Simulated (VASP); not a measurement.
# As (R-3m) in VASP: single point with PBE

Aim: the single point of As with PBE.

Program: VASP 6.6.1. These are calculated values, not measurements. Logs are shortened: lines on timing, memory, paths and dates and some standing lists are left out, and cuts for length are marked.

## (1) The cell of the first run

It takes space group R-3m (No. 166, trigonal). The conventional cell has a = 3.780 Å, b = 3.780 Å, c = 10.108 Å, α = 90.00°, β = 90.00°, γ = 120.00°. Within 3.3 Å of As (site symmetry 3m) lie 6 As at 2.53 to 3.02 Å.

## (2) Single point, PBE

File INCAR:

```
PREC = Accurate
ENCUT = 500
EDIFF = 1E-6
ISMEAR = -1
SIGMA = 0.05
LREAL = F
LASPH = T
NELM = 120
ALGO = Normal
ISIF = 2
LWAVE = F
LCHARG = F
GGA = PE
NBANDS = 12
GGA_COMPAT = F
```

File KPOINTS:

```
regular mesh
0
Gamma
  8 8 8
```

File POSCAR:

```
As
1.0
    1.8902240000      1.0913210000      3.3693110000
   -1.8902240000      1.0913210000      3.3693110000
    0.0000000000     -2.1826420000      3.3693110000
As
2
Direct
    0.2302190000      0.2302190000      0.2302190000
    0.7697810000      0.7697810000      0.7697810000
```

Potentials or basis: VASP PAW PBE potentials, release 64 (As).

Command:

```bash
cat potpaw_PBE.64/As/POTCAR > POTCAR
mpirun -np 1 vasp_std > vasp.out
```

OUTCAR:

```text
PREC = Accurate
   ENCUT = 500
   EDIFF = 1E-6
   ISMEAR = -1
   LREAL = F
   LASPH = T
   NELM = 120
   ISIF = 2
   GGA = PE

 ion  position               nearest neighbor table
   1  0.230  0.230  0.230-   2 2.53   2 2.53   2 2.53
   2  0.770  0.770  0.770-   1 2.53   1 2.53   1 2.53

  LATTYP: Found a trigonal (rhomboedric) cell.
 ALAT       =     4.0144968439
 COS(alpha) =     0.5566014177

  Lattice vectors:

 A1 = (   1.8902240000,   1.0913210000,   3.3693110000)
 A2 = (  -1.8902240000,   1.0913210000,   3.3693110000)
 A3 = (   0.0000000000,  -2.1826420000,   3.3693110000)

Analysis of symmetry for initial positions (statically):
=====================================================================
 Subroutine PRICEL returns:
 Original cell was already a primitive cell.

 Routine SETGRP: Setting up the symmetry group for a
 trigonal (rhombohedral) supercell.

 Subroutine GETGRP returns: Found 12 space group operations
 (whereof 12 operations were pure point group operations)
 out of a pool of 12 trial point group operations.

The static configuration has the point symmetry D_3d.

Analysis of symmetry for dynamics (positions and initial velocities):
=====================================================================
 Subroutine PRICEL returns:
 Original cell was already a primitive cell.

 Routine SETGRP: Setting up the symmetry group for a
 trigonal (rhombohedral) supercell.

 Subroutine GETGRP returns: Found 12 space group operations
 (whereof 12 operations were pure point group operations)
 out of a pool of 12 trial point group operations.

The dynamic configuration has the point symmetry D_3d.

 Subroutine INISYM returns: Found 12 space group operations
 (whereof 12 operations are pure point group operations),
 and found     1 'primitive' translations

----------------------------------------------------------------------------------------

                                     Primitive cell

  volume of cell :      41.7021

  direct lattice vectors                    reciprocal lattice vectors
     1.890224000  1.091321000  3.369311000     0.264518914  0.152720113  0.098932195
    -1.890224000  1.091321000  3.369311000    -0.264518914  0.152720113  0.098932195
     0.000000000 -2.182642000  3.369311000     0.000000000 -0.305440226  0.098932195

[... 89 lines left out ...]
   ISIF   =      2    stress and relaxation
   ISYM   =      2    0-nonsym 1-usesym 2-fastsym
   POTIM  = 0.5000    time-step for ionic-motion
   TEBEG  =    0.0;   TEEND  =   0.0 temperature during run
   PSTRESS=    0.0 pullay stress
   NELECT =      10.0000    total number of electrons
   NUPDOWN=      -1.0000    fix difference up-down
   EMIN   =  10.00;   EMAX   =-10.00  energy-range for DOS
   EFERMI =   0.00;   METHOD = LEGACY
   ISMEAR =    -1;   SIGMA  =   0.05  broadening in eV -4-tet -1-fermi 0-gaus
   EFERMI_NEDOS =   21; number of points for ismear=-14 and -15
   IALGO  =     38    algorithm
   IMIX   =      4    mixing-type and parameters
     AMIX     =   0.40;   BMIX     =  1.00
     AMIX_MAG =   1.60;   BMIX_MAG =  1.00
  volume/ion in A,a.u.               =      20.85       140.71
  Fermi-wavevector in a.u.,A,eV,Ry     =   1.017081  1.922004 14.074592  1.034453
  Thomas-Fermi vector in A             =   2.150461
   LORBIT       =      0    0 simple, 1 ext, 2 COOP (PROOUT), +10 PAW based schemes
   GGA     = PE    functional components
   LHFCALC =     F    Hartree Fock is set to
   AEXX    =    0.0000 exact exchange contribution
   IVDW    =     0    specifies the selected vdW correction
   LEPSILON=     F    determine dielectric tensor
   LRPA    =     F    only Hartree local field effects (RPA)
 non-spin polarized calculation
  energy-cutoff  :      500.00
  volume of cell :       41.70
 maximum number of plane-waves:      1076
 NGX is ok and might be reduce to    30

 number of electron      10.0000000 magnetization

 Free energy of the ion-electron system (eV)
  ---------------------------------------------------
  ext. energy  EPLUGINS =         0.00000000
  ---------------------------------------------------
  free energy    TOTEN  =        -9.31996863 eV

  energy without entropy =       -9.31747259  energy(sigma->0) =       -9.31872061

 E-fermi :   5.9194     XC(G=0): -10.1383

 val. band max:        5.9099247056   @ k =   0.3750   0.1250   0.1250
 cond. band min:       5.9686077820   @ k =   0.3750   0.1250   0.1250
 fundamental gap:      0.0586830765
 Fermi energy:         5.9194003054

 k-point     1 :       0.0000    0.0000    0.0000
  band No.  band energies     occupation
      1      -9.3805      2.00000
      2       0.2030      2.00000
      3       3.3694      2.00000
      4       3.6885      2.00000
      5       3.6885      2.00000
      6       7.8772      0.00000
      7       8.9000      0.00000
      8       8.9000      0.00000
      9      12.2690      0.00000
     10      12.2690      0.00000
     11      12.6736      0.00000
     12      14.2986      0.00000
[... 331 lines left out ...]
 k-point    24 :       0.3750    0.1250    0.1250
  band No.  band energies     occupation
      1      -8.1846      2.00000
      2      -2.9913      2.00000
      3       1.6569      2.00000
      4       3.7032      2.00000
      5       5.9099      1.09447
      6       5.9686      0.54414
      7       6.8819      0.00000
      8       9.3843      0.00000
      9      11.9861      0.00000
     10      13.3235      0.00000
     11      14.6840      0.00000
     12      17.0152      0.00000

 [... further k-points ...]

------------------------ aborting loop because EDIFF is reached ----------------------------------------

  FORCE on cell =-STRESS in cart. coord.  units (eV):
  Direction    XX          YY          ZZ          XY          YZ          ZX
  --------------------------------------------------------------------------------------
  -------------------------------------------------------------------------------------
  Total        1.0267290      1.0267283      0.9586110     -0.0000000     -0.0000000      0.0000000
  in kB       39.4464804     39.4464562     36.8294164     -0.0000000     -0.0000000      0.0000000
  external PRESSURE =      38.5741177 kB  Pullay stress =       0.0000000 kB

 VOLUME and BASIS-vectors are now :
 -----------------------------------------------------------------------------
  energy-cutoff  :      500.00
  volume of cell :       41.70
      direct lattice vectors                 reciprocal lattice vectors
     1.890224000  1.091321000  3.369311000     0.264518914  0.152720113  0.098932195
    -1.890224000  1.091321000  3.369311000    -0.264518914  0.152720113  0.098932195
     0.000000000 -2.182642000  3.369311000     0.000000000 -0.305440226  0.098932195

 POSITION                                       TOTAL-FORCE (eV/Angst)
 -----------------------------------------------------------------------------------
      0.00000      0.00000      2.32704         0.000000      0.000000      0.026046
      0.00000      0.00000      7.78089         0.000000      0.000000     -0.026046
 -----------------------------------------------------------------------------------
    total drift:                               -0.000000     -0.000000      0.000000

  FREE ENERGIE OF THE ION-ELECTRON SYSTEM (eV)
  ---------------------------------------------------
  free  energy   TOTEN  =        -9.3199686260 eV

  energy  without entropy=       -9.3174725939  energy(sigma->0) =       -9.31872061
```

Wall time 28 s (1 thread of Intel Xeon 8481C, shared host); peak memory 0.18 GiB.

Results:

```
Free energy            : -9.3200 eV
Pressure               : 3.9 GPa
Largest force          : 0.026 eV/Å
Band gap on the k mesh : zero (bands 5 and 6 overlap by 0.43 eV)
```

Forces on the atoms (eV/Å):
```
As   0.000  0.000  0.026
As   0.000  0.000 -0.026
```

Levels at points of the mesh, in eV from the Fermi level:
```tsv
k point	band 1	band 2	band 3	band 4	band 5	band 6	band 7	band 8	band 9	band 10
(0.00, 0.00, 0.00)	-15.30	-5.72	-2.55	-2.23	-2.23	1.96	2.98	2.98	6.35	6.35
(0.50, 0.00, 0.00)	-12.46	-11.44	-2.74	-2.57	-0.44	-0.44	0.12	0.76	9.28	9.74
(0.50, 0.50, 0.00)	-12.41	-9.69	-6.48	-4.52	-4.44	1.45	5.57	6.60	7.57	10.53
(0.50, 0.50, 0.50)	-13.62	-10.53	-1.87	-1.87	-0.77	0.24	0.24	1.43	8.35	10.59
```

Caveat: the cell stands under pressure.

The gap in the log of VASP goes by the Fermi energy; the results here count the filled bands.